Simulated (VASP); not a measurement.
# BN (P6_3mc) in VASP: further runs

Runs on BN. Level: r2SCAN. Tasks: single point.

Program: VASP 6.6.1. These are calculated values, not measurements. Logs are shortened: lines on timing, memory, paths and dates and some standing lists are left out, and cuts for length are marked.

## (1) The cell of the first run

Symmetry: P6_3mc, No. 186, hexagonal system. Conventional cell: a = 2.518 Å, b = 2.518 Å, c = 4.166 Å, α = 90.00°, β = 90.00°, γ = 120.00°. Within 2.1 Å of B (site symmetry 3m) lie 4 N at 1.55 to 1.56 Å. Within 2.1 Å of N (site symmetry 3m) lie 4 B at 1.55 to 1.56 Å.

## (2) Single point, r2SCAN (5.72 Å³/atom)

Input file POSCAR:

```
BN
1.0
    2.5181489056      0.0000000000      0.0000000000
   -1.2590744528      2.1807809228      0.0000000000
    0.0000000000      0.0000000000      4.1656339929
B N
2 2
Direct
    0.6666666667      0.3333333333      0.9996810283
    0.3333333333      0.6666666667      0.4996810283
    0.6666666667      0.3333333333      0.6253189717
    0.3333333333      0.6666666667      0.1253189717
```

Input file INCAR.step1:

```
SYSTEM = BN
PREC = Accurate ; ENCUT = 1460
ISMEAR = 0 ; SIGMA = 0.02
LREAL = .False. ; LASPH = .True.
NELM = 120 ; NBANDS = 16
GGA = PE ; ALGO = Normal
EDIFF = 1E-5 ; LWAVE = .True.
LCHARG = .False. ; GGA_COMPAT = .False.
```

Input file INCAR.step2:

```
SYSTEM = BN
PREC = Accurate ; ENCUT = 1460
EDIFF = 1E-6 ; ISMEAR = 0
SIGMA = 0.02 ; LREAL = .False.
LASPH = .True. ; NELM = 120
ALGO = Normal ; ISIF = 2
LWAVE = .False. ; LCHARG = .False.
METAGGA = R2SCAN ; LMIXTAU = .True.
NBANDS = 16 ; ISTART = 1
GGA_COMPAT = .False.
```

Input file KPOINTS:

```
Automatic mesh
0
Gamma
  12 12 6
  0 0 0
```

Potentials or basis: VASP PAW PBE potentials, release 64 (B_h, N_h).

The run is started by

```bash
cat potpaw_PBE.64/B_h/POTCAR potpaw_PBE.64/N_h/POTCAR > POTCAR
cp INCAR.step1 INCAR
mpirun -np 1 vasp_std > vasp.out
cp INCAR.step2 INCAR
mpirun -np 1 vasp_std > vasp.out
```

OUTCAR:

```text
SYSTEM = BN
   PREC = Accurate
   ENCUT = 1460
   EDIFF = 1E-6
   ISMEAR = 0
   LREAL = .False.
   LASPH = .True.
   NELM = 120
   ISIF = 2
   METAGGA = R2SCAN
   ISTART = 1

 ion  position               nearest neighbor table
   1  0.667  0.333  1.000-
   2  0.333  0.667  0.500-
   3  0.667  0.333  0.625-
   4  0.333  0.667  0.125-

  LATTYP: Found a hexagonal cell.
 ALAT       =     2.5181489056
 C/A-ratio  =     1.6542445062

  Lattice vectors:

 A1 = (   2.5181489056,   0.0000000000,   0.0000000000)
 A2 = (  -1.2590744528,   2.1807809228,   0.0000000000)
 A3 = (   0.0000000000,   0.0000000000,   4.1656339929)

Analysis of symmetry for initial positions (statically):
=====================================================================
 Subroutine PRICEL returns:
 Original cell was already a primitive cell.

 Routine SETGRP: Setting up the symmetry group for a
 hexagonal supercell.

 Subroutine GETGRP returns: Found 12 space group operations
 (whereof  6 operations were pure point group operations)
 out of a pool of 24 trial point group operations.

The static configuration has the point symmetry C_3v.
 The point group associated with its full space group is C_6v.

Analysis of symmetry for dynamics (positions and initial velocities):
=====================================================================
 Subroutine PRICEL returns:
 Original cell was already a primitive cell.

 Routine SETGRP: Setting up the symmetry group for a
 hexagonal supercell.

 Subroutine GETGRP returns: Found 12 space group operations
 (whereof  6 operations were pure point group operations)
 out of a pool of 24 trial point group operations.

The dynamic configuration has the point symmetry C_3v.
 The point group associated with its full space group is C_6v.

 Subroutine INISYM returns: Found 12 space group operations
 (whereof  6 operations are pure point group operations),
 and found     1 'primitive' translations

----------------------------------------------------------------------------------------

                                     Primitive cell

  volume of cell :      22.8757

  direct lattice vectors                    reciprocal lattice vectors
     2.518148906  0.000000000  0.000000000     0.397117104  0.229275667  0.000000000
    -1.259074453  2.180780923  0.000000000     0.000000000  0.458551333  0.000000000
     0.000000000  0.000000000  4.165633993     0.000000000  0.000000000  0.240059497

  length of vectors
     2.518148906  2.518148906  4.165633993     0.458551333  0.458551333  0.240059497

  position of ions in fractional coordinates (direct lattice)
     0.666666667  0.333333333  0.999681028
     0.333333333  0.666666667  0.499681028
     0.666666667  0.333333333  0.625318972
     0.333333333  0.666666667  0.125318972

  ion indices of the primitive-cell ions
   primitive index   ion index
                 1           1
                 2           2
                 3           3
                 4           4

----------------------------------------------------------------------------------------

 KPOINTS: Automatic mesh

Automatic generation of k-mesh.
 Grid dimensions read from file:
 generate k-points for:   12   12    6

 Generating k-lattice:

  Cartesian coordinates                     Fractional coordinates (reciprocal lattice)
     0.033093092  0.019106306  0.000000000     0.083333333  0.000000000  0.000000000
     0.000000000  0.038212611  0.000000000     0.000000000  0.083333333  0.000000000
     0.000000000  0.000000000  0.040009916     0.000000000  0.000000000  0.166666667

  Length of vectors
     0.038212611  0.038212611  0.040009916

  Shift w.r.t. Gamma in fractional coordinates (k-lattice)
     0.000000000  0.000000000  0.000000000

 Subroutine IBZKPT returns following result:
 ===========================================

 Found     76 irreducible k-points:

 Following reciprocal coordinates:
            Coordinates               Weight
  0.000000  0.000000  0.000000      1.000000
  0.083333  0.000000  0.000000      6.000000
  0.166667 -0.000000  0.000000      6.000000
  0.250000 -0.000000  0.000000      6.000000
  0.333333 -0.000000  0.000000      6.000000
  0.416667 -0.000000  0.000000      6.000000
[... 16 lines left out ...]
  0.250000 -0.000000  0.166667     12.000000
  0.333333 -0.000000  0.166667     12.000000
 [... further k-points ...]
   k-points           NKPTS =     76   k-points in BZ     NKDIM =     76   number of bands    NBANDS=     16
   number of dos      NEDOS =    301   number of ions     NIONS =      4
   total plane-waves  NPLWV =  55296
   dimension x,y,z NGX =    32 NGY =   32 NGZ =   54
   dimension x,y,z NGXF=    64 NGYF=   64 NGZF=  108
   ions per type =               2   2
   NGX,Y,Z   is equivalent  to a cutoff of  21.13, 21.13, 21.55 a.u.
   NGXF,Y,Z  is equivalent  to a cutoff of  42.25, 42.25, 43.10 a.u.
 SYSTEM =  BN
   PREC   = accura    normal or accurate (medium, high low for compatibility)
   ISTART =      1    job   : 0-new  1-cont  2-samecut
   ICHARG =      0    charge: 1-file 2-atom 10-const
   ISPIN  =      1    spin polarized calculation?
   LNONCOLLINEAR =      F non collinear calculations
   LSORBIT =      F    spin-orbit coupling
   LASPH  =      T    aspherical Exc in radial PAW
   ENCUT  = 1460.0 eV 107.31 Ry   10.36 a.u.   7.85  7.85 12.98*2*pi/ulx,y,z
   NELM   =    120;   NELMIN=  2; NELMDL=  0     # of ELM steps
   EDIFF  = 0.1E-05   stopping-criterion for ELM
   LREAL  =      F    real-space projection
   EDIFFG = 0.1E-04   stopping-criterion for IOM
   NSW    =      0    number of steps for IOM
   IBRION =     -1    ionic relax: 0-MD 1-quasi-New 2-CG
   NFREE  =      0    steps in history (QN), initial steepest desc. (CG)
   ISIF   =      2    stress and relaxation
   ISYM   =      2    0-nonsym 1-usesym 2-fastsym
   POTIM  = 0.5000    time-step for ionic-motion
   TEBEG  =    0.0;   TEEND  =   0.0 temperature during run
   PSTRESS=    0.0 pullay stress
   NELECT =      16.0000    total number of electrons
   NUPDOWN=      -1.0000    fix difference up-down
   EMIN   =  10.00;   EMAX   =-10.00  energy-range for DOS
   EFERMI =   0.00;   METHOD = LEGACY
   ISMEAR =     0;   SIGMA  =   0.02  broadening in eV -4-tet -1-fermi 0-gaus
   EFERMI_NEDOS =   21; number of points for ismear=-14 and -15
   IALGO  =     38    algorithm
   IMIX   =      4    mixing-type and parameters
     AMIX     =   0.40;   BMIX     =  1.00
     AMIX_MAG =   1.60;   BMIX_MAG =  1.00
  volume/ion in A,a.u.               =       5.72        38.59
  Fermi-wavevector in a.u.,A,eV,Ry     =   1.453193  2.746137 28.732375  2.111770
  Thomas-Fermi vector in A             =   2.570488
   LORBIT       =      0    0 simple, 1 ext, 2 COOP (PROOUT), +10 PAW based schemes
   METAGGA = R2SCAN    functional components
   LHFCALC =     F    Hartree Fock is set to
   AEXX    =    0.0000 exact exchange contribution
   IVDW    =     0    specifies the selected vdW correction
   LEPSILON=     F    determine dielectric tensor
   LRPA    =     F    only Hartree local field effects (RPA)
 non-spin polarized calculation
 Gauss-broadening in eV      SIGMA  =   0.02
  energy-cutoff  :     1460.00
  volume of cell :       22.88
 maximum number of plane-waves:      2940
 NGX is ok and might be reduce to    32

 number of electron      16.0000000 magnetization

 Free energy of the ion-electron system (eV)
  ---------------------------------------------------
  ext. energy  EPLUGINS =         0.00000000
  ---------------------------------------------------
  free energy    TOTEN  =       -38.30368486 eV

  energy without entropy =      -38.30368486  energy(sigma->0) =      -38.30368486

 E-fermi :   9.7111     XC(G=0): -13.9198

 val. band max:        9.5532734590   @ k =   0.0000   0.0000   0.0000
 cond. band min:      15.2309153605   @ k =   0.3333   0.3333   0.0000
 fundamental gap:      5.6776419015
 Fermi energy:         9.7110921895

 k-point     1 :       0.0000    0.0000    0.0000
  band No.  band energies     occupation
      1     -12.3001      2.00000
      2      -7.9158      2.00000
      3      -2.0749      2.00000
      4       7.2775      2.00000
      5       7.2775      2.00000
      6       9.2551      2.00000
[... 8 lines left out ...]
     15      22.5835      0.00000
     16      27.4167      0.00000

 k-point     2 :       0.0833    0.0000    0.0000
  band No.  band energies     occupation
      1     -12.1395      2.00000
      2      -7.7924      2.00000
      3      -1.9159      2.00000
      4       6.5399      2.00000
      5       6.9738      2.00000
      6       8.9405      2.00000
[... 8 lines left out ...]
     15      23.0734      0.00000
     16      27.1194      0.00000

 k-point     3 :       0.1667   -0.0000    0.0000
  band No.  band energies     occupation
      1     -11.6629      2.00000
      2      -7.4393      2.00000
      3      -1.4448      2.00000
      4       4.7649      2.00000
      5       6.2614      2.00000
      6       7.4314      2.00000
[... 8 lines left out ...]
     15      24.3519      0.00000
     16      26.2310      0.00000

 k-point     4 :       0.2500   -0.0000    0.0000
  band No.  band energies     occupation
      1     -10.8891      2.00000
      2      -6.9239      2.00000
      3      -0.6843      2.00000
      4       2.6632      2.00000
      5       5.4643      2.00000
      6       5.5378      2.00000
[... 8 lines left out ...]
     15      26.0162      0.00000
     16      26.4873      0.00000

 k-point     5 :       0.3333   -0.0000    0.0000
  band No.  band energies     occupation
      1      -9.8634      2.00000
      2      -6.4244      2.00000
      3       0.2998      2.00000
      4       0.7956      2.00000
      5       3.6431      2.00000
      6       4.7936      2.00000
[... 8 lines left out ...]
     15      26.9864      0.00000
     16      27.6403      0.00000

 k-point     6 :       0.4167   -0.0000    0.0000
  band No.  band energies     occupation
      1      -8.7103      2.00000
      2      -6.3145      2.00000
      3      -0.3488      2.00000
      4       1.3436      2.00000
      5       2.1246      2.00000
      6       4.3581      2.00000
[... 8 lines left out ...]
     15      27.2940      0.00000
     16      28.8185      0.00000
[... 267 lines left out ...]
 k-point    21 :       0.0833    0.0000    0.1667
  band No.  band energies     occupation
      1     -11.9636      2.00000
      2      -8.3736      2.00000
      3      -1.0261      2.00000
      4       6.6729      2.00000
      5       7.1053      2.00000
      6       8.1152      2.00000
[... 8 lines left out ...]
     15      22.7286      0.00000
     16      26.7813      0.00000

 k-point    22 :       0.1667   -0.0000    0.1667
  band No.  band energies     occupation
      1     -11.4897      2.00000
      2      -7.9904      2.00000
      3      -0.6110      2.00000
      4       4.9202      2.00000
      5       6.4027      2.00000
      6       6.9612      2.00000
[... 8 lines left out ...]
     15      24.0003      0.00000
     16      26.3154      0.00000

 k-point    23 :       0.2500   -0.0000    0.1667
  band No.  band energies     occupation
      1     -10.7212      2.00000
      2      -7.4136      2.00000
      3      -0.0062      2.00000
      4       2.8979      2.00000
      5       5.0746      2.00000
      6       5.6135      2.00000
[... 8 lines left out ...]
     15      25.6388      0.00000
     16      26.6054      0.00000

 k-point    24 :       0.3333   -0.0000    0.1667
  band No.  band energies     occupation
      1      -9.7063      2.00000
      2      -6.7961      2.00000
      3       0.1461      2.00000
      4       1.6914      2.00000
      5       3.1669      2.00000
      6       4.9477      2.00000
[... 8 lines left out ...]
     15      27.2036      0.00000
     16      27.5436      0.00000

 [... further k-points ...]

------------------------ aborting loop because EDIFF is reached ----------------------------------------

  FORCE on cell =-STRESS in cart. coord.  units (eV):
  Direction    XX          YY          ZZ          XY          YZ          ZX
  --------------------------------------------------------------------------------------
  -------------------------------------------------------------------------------------
  Total        1.7233188      1.7233188      1.7308357      0.0000000      0.0000000      0.0000000
  in kB      120.6984415    120.6984415    121.2249124      0.0000000      0.0000000      0.0000000
  external PRESSURE =     120.8739318 kB  Pullay stress =       0.0000000 kB

 VOLUME and BASIS-vectors are now :
 -----------------------------------------------------------------------------
  energy-cutoff  :     1460.00
  volume of cell :       22.88
      direct lattice vectors                 reciprocal lattice vectors
     2.518148906  0.000000000  0.000000000     0.397117104  0.229275667  0.000000000
    -1.259074453  2.180780923  0.000000000     0.000000000  0.458551333  0.000000000
     0.000000000  0.000000000  4.165633993     0.000000000  0.000000000  0.240059497

 POSITION                                       TOTAL-FORCE (eV/Angst)
 -----------------------------------------------------------------------------------
      1.25907      0.72693      4.16431        -0.000000      0.000000     -0.000573
     -0.00000      1.45385      2.08149         0.000000     -0.000000     -0.000573
      1.25907      0.72693      2.60485         0.000000     -0.000000      0.000573
     -0.00000      1.45385      0.52203         0.000000     -0.000000      0.000573
 -----------------------------------------------------------------------------------
    total drift:                                0.000000      0.000000     -0.006422

  FREE ENERGIE OF THE ION-ELECTRON SYSTEM (eV)
  ---------------------------------------------------
  free  energy   TOTEN  =       -38.3036848615 eV

  energy  without entropy=      -38.3036848615  energy(sigma->0) =      -38.30368486
```

Run time: 4.1 min. Hardware: 1 thread of Intel Xeon Platinum 8259CL at 2.50GHz (Skylake/Cascade Lake), shared host; peak memory 0.3 GiB.

Results:

| Quantity | Value |
| --- | --- |
| Free energy | -38.3037 eV |
| Pressure | 12.1 GPa |
| Band gap on the k mesh | 5.68 eV (least direct gap 9.15 eV) |

Caveat: the cell stands under pressure; the PAW data sets were made with another functional, which shifts forces and pressure a little. A k mesh can miss the band edges.

## (3) Single point, r2SCAN

Input file POSCAR:

```
BN
1.0
   -2.5439665234      0.0000000000      0.0000000000
   -1.2719832617     -2.2031396357      0.0000000000
    0.0000000000      0.0000000000     12.6232348039
B N
6 6
Direct
    0.6666666667      0.6666666667      0.3332665303
    0.6666666667      0.6666666667      0.6665998636
    0.6666666667      0.6666666667      0.9999331970
    0.3333333333      0.3333333333      0.1665998636
    0.3333333333      0.3333333333      0.4999331970
    0.3333333333      0.3333333333      0.8332665303
    0.6666666667      0.6666666667      0.2084001364
    0.6666666667      0.6666666667      0.5417334697
    0.6666666667      0.6666666667      0.8750668030
    0.3333333333      0.3333333333      0.0417334697
    0.3333333333      0.3333333333      0.3750668030
    0.3333333333      0.3333333333      0.7084001364
```

Input file INCAR.step1:

```
SYSTEM = BN
PREC = Accurate
ENCUT = 1460
ISMEAR = 0
SIGMA = 0.05
LREAL = .False.
LASPH = .True.
NELM = 120
NBANDS = 36
GGA = PE
ALGO = Normal
EDIFF = 1E-5
LWAVE = .True.
LCHARG = .False.
GGA_COMPAT = .False.
```

Input file INCAR.step2:

```
SYSTEM = BN
PREC = Accurate
ENCUT = 1460
EDIFF = 1E-6
ISMEAR = 0
SIGMA = 0.05
LREAL = .False.
LASPH = .True.
NELM = 120
ALGO = Normal
ISIF = 2
LWAVE = .False.
LCHARG = .False.
METAGGA = R2SCAN
LMIXTAU = .True.
NBANDS = 36
ISTART = 1
GGA_COMPAT = .False.
```

Input file KPOINTS:

```
Automatic mesh
0
Gamma
  10 10 2
  0 0 0
```

Potentials or basis: VASP PAW PBE potentials, release 64 (B_h, N_h).

The run is started by

```bash
cat potpaw_PBE.64/B_h/POTCAR potpaw_PBE.64/N_h/POTCAR > POTCAR
cp INCAR.step1 INCAR
mpirun -np 1 vasp_std > vasp.out
cp INCAR.step2 INCAR
mpirun -np 1 vasp_std > vasp.out
```

Wall time 17 min (1 thread of Intel Xeon Platinum 8488C (Sapphire Rapids), shared host); peak memory 0.57 GiB.

It converged, with:

```
Free energy            : -114.9900 eV
Pressure               : -0.4 GPa
Band gap on the k mesh : 5.94 eV
```

Levels at points of the mesh, in eV from the valence-band top:
```tsv
k point	band 21	band 22	band 23	band 24	band 25	band 26	band 27	band 28
(0.00, 0.00, 0.00)	-0.65	-0.27	0.00	0.00	9.10	9.10	9.33	9.87
(0.50, 0.00, 0.00)	-3.37	-3.14	-3.14	-2.19	7.11	7.11	7.31	7.50
(0.00, 0.00, 0.50)	-0.18	-0.18	-0.18	-0.18	9.30	9.30	9.30	9.30
(0.50, 0.00, 0.50)	-3.72	-3.72	-2.47	-2.47	7.21	7.21	7.39	7.39
```

Caveat: the PAW data sets were made with another functional, which shifts forces and pressure a little.
